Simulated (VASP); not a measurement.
# Si2GeN4 (P2_1/m) in VASP: single point with PBE

Aim: the single point of Si2GeN4 with PBE.

All numbers are computed with VASP 6.6.1; they aren't measurements. Logs are shortened: lines on timing, memory, paths and dates and some standing lists are left out, and cuts for length are marked.

**1. The cell of the first run**

The structure is monoclinic, space group P2_1/m (No. 11). The conventional cell has a = 7.792 Å, b = 2.985 Å, c = 7.823 Å, α = 90.00°, β = 119.65°, γ = 90.00°. Si (site symmetry m) has 4 N at 1.74 to 1.76 Å within 2.3 Å. Within 2.3 Å of Si (site symmetry m) lie 4 N at 1.74 to 1.76 Å. Ge (site symmetry m) has 4 N at 1.83 to 1.87 Å within 2.4 Å. Within 2.3 Å of N (site symmetry m) lie 2 Si at 1.74 Å and 1 Ge at 1.85 Å. N (site symmetry m) has 1 Si at 1.74 Å and 2 Ge at 1.83 Å within 2.3 Å. N (site symmetry m) has 3 Si at 1.75 to 1.76 Å within 2.3 Å. Within 2.3 Å of N (site symmetry m) lie 2 Si at 1.76 Å and 1 Ge at 1.87 Å.

**2. Single point, PBE**

INCAR

```
PREC = Accurate
ENCUT = 520
EDIFF = 1E-7
ISMEAR = -1
SIGMA = 0.02
LREAL = False
LASPH = True
NELM = 80
ALGO = Normal
ISIF = 2
LWAVE = False
LCHARG = False
GGA = PE
NBANDS = 55
```

KPOINTS

```
Automatic mesh
0
Gamma
  4 8 4
```

POSCAR

```
Si2GeN4
1.0
    7.8484462116      0.0000000000     -0.0181350154
    0.0000000000      2.9850689423      0.0000000000
   -3.9399284898      0.0000000000      6.7589638011
Si Ge N
4 2 8
Direct
    0.4071191579      0.2500000000      0.1694437183
    0.1800494650      0.7500000000      0.7723849503
    0.8199505350      0.2500000000      0.2276150497
    0.5928808421      0.7500000000      0.8305562817
    0.2309479657      0.7500000000      0.4038589028
    0.7690520343      0.2500000000      0.5961410972
    0.6625088640      0.2500000000      0.3237529887
    0.3374911360      0.7500000000      0.6762470113
    0.3033739267      0.2500000000      0.3203991392
    0.3324940248      0.7500000000      0.0305026468
    0.9574586439      0.7500000000      0.2951551037
    0.0425413561      0.2500000000      0.7048448963
    0.6966260733      0.7500000000      0.6796008608
    0.6675059752      0.2500000000      0.9694973532
```

Potentials or basis: VASP PAW PBE potentials, release 64 (Si, Ge_d, N).

On the command line:

```console
> cat potpaw_PBE.64/Si/POTCAR potpaw_PBE.64/Ge_d/POTCAR potpaw_PBE.64/N/POTCAR > POTCAR
> mpirun -np 1 vasp_std > vasp.out
```

OUTCAR:

```text
PREC = Accurate
   ENCUT = 520
   EDIFF = 1E-7
   ISMEAR = -1
   LREAL = False
   LASPH = True
   NELM = 80
   ISIF = 2
   GGA = PE

 ion  position               nearest neighbor table
   1  0.407  0.250  0.169-   7 1.74   9 1.74  10 1.76  10 1.76   3 3.04   2 3.07   2 3.07
   2  0.180  0.750  0.772-   8 1.74  10 1.75  12 1.76  12 1.76   4 3.04   1 3.07   1 3.07
   3  0.820  0.250  0.228-   7 1.74  14 1.75  11 1.76  11 1.76   1 3.04   4 3.07   4 3.07
   4  0.593  0.750  0.831-   8 1.74  13 1.74  14 1.76  14 1.76   2 3.04   3 3.07   3 3.07
   5  0.231  0.750  0.404-   9 1.83   9 1.83   8 1.85  11 1.87
   6  0.769  0.250  0.596-  13 1.83  13 1.83   7 1.85  12 1.87
   7  0.663  0.250  0.324-   1 1.74   3 1.74   6 1.85
   8  0.337  0.750  0.676-   4 1.74   2 1.74   5 1.85
   9  0.303  0.250  0.320-   1 1.74   5 1.83   5 1.83
  10  0.332  0.750  0.031-   2 1.75   1 1.76   1 1.76
  11  0.957  0.750  0.295-   3 1.76   3 1.76   5 1.87
  12  0.043  0.250  0.705-   2 1.76   2 1.76   6 1.87
  13  0.697  0.750  0.680-   4 1.74   6 1.83   6 1.83
  14  0.668  0.250  0.969-   3 1.75   4 1.76   4 1.76

  LATTYP: Found a simple monoclinic cell.
 ALAT       =     7.7920012513
 B/A-ratio  =     0.3830940019
 C/A-ratio  =     1.0040381480
 COS(beta)  =    -0.4947754172

  Lattice vectors:

 A1 = (   3.9085177218,   0.0000000000,   6.7408287857)
 A2 = (   0.0000000000,  -2.9850689423,   0.0000000000)
 A3 = (   3.9399284898,   0.0000000000,  -6.7589638011)

Analysis of symmetry for initial positions (statically):
=====================================================================
 Subroutine PRICEL returns:
 Original cell was already a primitive cell.

 Routine SETGRP: Setting up the symmetry group for a
 simple monoclinic supercell.

 Subroutine GETGRP returns: Found  4 space group operations
 (whereof  2 operations were pure point group operations)
 out of a pool of  4 trial point group operations.

The static configuration has the point symmetry S_2 .
 The point group associated with its full space group is C_2h.

Analysis of symmetry for dynamics (positions and initial velocities):
=====================================================================
 Subroutine PRICEL returns:
 Original cell was already a primitive cell.

 Routine SETGRP: Setting up the symmetry group for a
 simple monoclinic supercell.

 Subroutine GETGRP returns: Found  4 space group operations
 (whereof  2 operations were pure point group operations)
 out of a pool of  4 trial point group operations.

The dynamic configuration has the point symmetry S_2 .
 The point group associated with its full space group is C_2h.

 Subroutine INISYM returns: Found  4 space group operations
 (whereof  2 operations are pure point group operations),
 and found     1 'primitive' translations

----------------------------------------------------------------------------------------

                                     Primitive cell

  volume of cell :     158.1368

  direct lattice vectors                    reciprocal lattice vectors
     7.848446212  0.000000000 -0.018135015     0.127585603  0.000000000  0.074372073
     0.000000000  2.985068942  0.000000000     0.000000000  0.335000638  0.000000000
    -3.939928490  0.000000000  6.758963801     0.000342326  0.000000000  0.148151221

  length of vectors
     7.848467163  2.985068942  7.823466506     0.147679691  0.335000638  0.148151616

  position of ions in fractional coordinates (direct lattice)
     0.407119158  0.250000000  0.169443718
     0.180049465  0.750000000  0.772384950
     0.819950535  0.250000000  0.227615050
     0.592880842  0.750000000  0.830556282
     0.230947966  0.750000000  0.403858903
     0.769052034  0.250000000  0.596141097
     0.662508864  0.250000000  0.323752989
     0.337491136  0.750000000  0.676247011
     0.303373927  0.250000000  0.320399139
     0.332494025  0.750000000  0.030502647
     0.957458644  0.750000000  0.295155104
     0.042541356  0.250000000  0.704844896
     0.696626073  0.750000000  0.679600861
     0.667505975  0.250000000  0.969497353

  ion indices of the primitive-cell ions
   primitive index   ion index
                 1           1
                 2           2
                 3           3
                 4           4
                 5           5
                 6           6
                 7           7
                 8           8
                 9           9
                10          10
                11          11
                12          12
                13          13
                14          14

----------------------------------------------------------------------------------------

 KPOINTS: Automatic mesh

Automatic generation of k-mesh.
 Grid dimensions read from file:
 generate k-points for:    4    8    4

 Generating k-lattice:

  Cartesian coordinates                     Fractional coordinates (reciprocal lattice)
     0.031896401  0.000000000  0.018593018     0.250000000  0.000000000  0.000000000
     0.000000000  0.041875080  0.000000000     0.000000000  0.125000000  0.000000000
     0.000085581  0.000000000  0.037037805     0.000000000  0.000000000  0.250000000

  Length of vectors
     0.036919923  0.041875080  0.037037904

  Shift w.r.t. Gamma in fractional coordinates (k-lattice)
     0.000000000  0.000000000  0.000000000

 Subroutine IBZKPT returns following result:
 ===========================================

 Found     50 irreducible k-points:

 Following reciprocal coordinates:
            Coordinates               Weight
  0.000000  0.000000  0.000000      1.000000
  0.250000  0.000000  0.000000      2.000000
  0.500000  0.000000  0.000000      1.000000
  0.000000  0.125000  0.000000      2.000000
  0.250000  0.125000  0.000000      4.000000
  0.500000  0.125000  0.000000      2.000000
[... 16 lines left out ...]
 -0.250000  0.125000  0.250000      4.000000
 -0.000000  0.250000  0.250000      4.000000
 [... further k-points ...]
   k-points           NKPTS =     50   k-points in BZ     NKDIM =     50   number of bands    NBANDS=     55
   number of dos      NEDOS =    301   number of ions     NIONS =     14
   total plane-waves  NPLWV =  86400
   dimension x,y,z NGX =    60 NGY =   24 NGZ =   60
   dimension x,y,z NGXF=   120 NGYF=   48 NGZF=  120
   ions per type =               4   2   8
   NGX,Y,Z   is equivalent  to a cutoff of  12.71, 13.37, 12.75 a.u.
   NGXF,Y,Z  is equivalent  to a cutoff of  25.42, 26.73, 25.50 a.u.
 SYSTEM =  unknown system
   PREC   = accura    normal or accurate (medium, high low for compatibility)
   ISTART =      0    job   : 0-new  1-cont  2-samecut
   ICHARG =      2    charge: 1-file 2-atom 10-const
   ISPIN  =      1    spin polarized calculation?
   LNONCOLLINEAR =      F non collinear calculations
   LSORBIT =      F    spin-orbit coupling
   LASPH  =      T    aspherical Exc in radial PAW
   ENCUT  =  520.0 eV  38.22 Ry    6.18 a.u.  14.59  5.55 14.55*2*pi/ulx,y,z
   NELM   =     80;   NELMIN=  2; NELMDL= -5     # of ELM steps
   EDIFF  = 0.1E-06   stopping-criterion for ELM
   LREAL  =      F    real-space projection
   EDIFFG = 0.1E-05   stopping-criterion for IOM
   NSW    =      0    number of steps for IOM
   IBRION =     -1    ionic relax: 0-MD 1-quasi-New 2-CG
   NFREE  =      0    steps in history (QN), initial steepest desc. (CG)
   ISIF   =      2    stress and relaxation
   ISYM   =      2    0-nonsym 1-usesym 2-fastsym
   POTIM  = 0.5000    time-step for ionic-motion
   TEBEG  =    0.0;   TEEND  =   0.0 temperature during run
   PSTRESS=    0.0 pullay stress
   NELECT =      84.0000    total number of electrons
   NUPDOWN=      -1.0000    fix difference up-down
   EMIN   =  10.00;   EMAX   =-10.00  energy-range for DOS
   EFERMI =   0.00;   METHOD = LEGACY
   ISMEAR =    -1;   SIGMA  =   0.02  broadening in eV -4-tet -1-fermi 0-gaus
   EFERMI_NEDOS =   21; number of points for ismear=-14 and -15
   IALGO  =     38    algorithm
   IMIX   =      4    mixing-type and parameters
     AMIX     =   0.40;   BMIX     =  1.00
     AMIX_MAG =   1.60;   BMIX_MAG =  1.00
  volume/ion in A,a.u.               =      11.30        76.23
  Fermi-wavevector in a.u.,A,eV,Ry     =   1.325838  2.505470 23.916937  1.757845
  Thomas-Fermi vector in A             =   2.455269
   LORBIT       =      0    0 simple, 1 ext, 2 COOP (PROOUT), +10 PAW based schemes
   GGA     = PE    functional components
[... 5 lines left out ...]
 non-spin polarized calculation
  energy-cutoff  :      520.00
  volume of cell :      158.14
 maximum number of plane-waves:      4309
 NGX is ok and might be reduce to    60
   NGX = 29   NGY = 11   NGZ = 29

 number of electron      84.0000014 magnetization

 Free energy of the ion-electron system (eV)
  ---------------------------------------------------
  ext. energy  EPLUGINS =         0.00000000
  ---------------------------------------------------
  free energy    TOTEN  =      -107.66881275 eV

  energy without entropy =     -107.66881275  energy(sigma->0) =     -107.66881275

 E-fermi :   6.3330     XC(G=0): -10.7292

 val. band max:        5.9073317525   @ k =   0.0000   0.1250   0.0000
 cond. band min:       9.3931465943   @ k =   0.0000   0.0000   0.0000
 fundamental gap:      3.4858148417
 Fermi energy:         6.3329567267

 k-point     1 :       0.0000    0.0000    0.0000
  band No.  band energies     occupation
      1     -18.6382      2.00000
      2     -18.6360      2.00000
      3     -18.5146      2.00000
      4     -18.5142      2.00000
      5     -18.5081      2.00000
      6     -18.5071      2.00000
[... 46 lines left out ...]
     53      14.1336      0.00000
     54      14.6150      0.00000
[... 1309 lines left out ...]
     53      13.5571      0.00000
     54      13.9622      0.00000

 [... further k-points ...]

 [bands above 54 left out]

------------------------ aborting loop because EDIFF is reached ----------------------------------------

  FORCE on cell =-STRESS in cart. coord.  units (eV):
  Direction    XX          YY          ZZ          XY          YZ          ZX
  --------------------------------------------------------------------------------------
  -------------------------------------------------------------------------------------
  Total       -0.3385521     -0.4293744     -0.3247177      0.0000000      0.0000000      0.0234719
  in kB       -3.4300721     -4.3502473     -3.2899074      0.0000000      0.0000000      0.2378076
  external PRESSURE =      -3.6900756 kB  Pullay stress =       0.0000000 kB

 VOLUME and BASIS-vectors are now :
 -----------------------------------------------------------------------------
  energy-cutoff  :      520.00
  volume of cell :      158.14
      direct lattice vectors                 reciprocal lattice vectors
     7.848446212  0.000000000 -0.018135015     0.127585603  0.000000000  0.074372073
     0.000000000  2.985068942  0.000000000     0.000000000  0.335000638  0.000000000
    -3.939928490  0.000000000  6.758963801     0.000342326  0.000000000  0.148151221

 POSITION                                       TOTAL-FORCE (eV/Angst)
 -----------------------------------------------------------------------------------
      2.52766      0.74627      1.13788        -0.003549      0.000000      0.008549
     -1.63003      2.23880      5.21726         0.006598      0.000000      0.001892
      5.53855      0.74627      1.52357        -0.006598      0.000000     -0.001892
      1.38086      2.23880      5.60295         0.003549      0.000000     -0.008549
      0.22141      2.23880      2.72548         0.014055      0.000000     -0.006010
      3.68711      0.74627      4.01535        -0.014055      0.000000      0.006010
      3.92410      0.74627      2.17622         0.001995      0.000000      0.015889
     -0.01558      2.23880      4.56461        -0.001995      0.000000     -0.015889
      1.11866      0.74627      2.16006        -0.029837     -0.000000      0.014635
      2.48938      2.23880      0.20014         0.000098      0.000000     -0.003935
      6.35167      2.23880      1.97758         0.015713      0.000000      0.005379
     -2.44315      0.74627      4.76325        -0.015713     -0.000000     -0.005379
      2.78985      2.23880      4.58076         0.029837      0.000000     -0.014635
      1.41913      0.74627      6.54069        -0.000098     -0.000000      0.003935
 -----------------------------------------------------------------------------------
    total drift:                                0.000000     -0.000000     -0.000000

  FREE ENERGIE OF THE ION-ELECTRON SYSTEM (eV)
  ---------------------------------------------------
  free  energy   TOTEN  =      -107.6688127511 eV

  energy  without entropy=     -107.6688127511  energy(sigma->0) =     -107.66881275
```

Wall time 15 min (1 thread of AMD EPYC 7R13, shared host); peak memory 0.45 GiB.

Results:

- Free energy: -107.6688 eV
- Pressure: -0.4 GPa
- Largest force: 0.033 eV/Å
- Band gap on the k mesh: 3.49 eV (least direct gap 3.60 eV)

Forces on the atoms (eV/Å):
```
Si  -0.004  0.000  0.009
Si   0.007  0.000  0.002
Si  -0.007  0.000 -0.002
Si   0.004  0.000 -0.009
Ge   0.014  0.000 -0.006
Ge  -0.014  0.000  0.006
N    0.002  0.000  0.016
N   -0.002  0.000 -0.016
N   -0.030  0.000  0.015
N    0.000  0.000 -0.004
N    0.016  0.000  0.005
N   -0.016  0.000 -0.005
N    0.030  0.000 -0.015
N    0.000  0.000  0.004
```

Stress tensor (GPa, compression positive):
```
-0.34  0.00  0.02
 0.00 -0.44  0.00
 0.02  0.00 -0.33
```
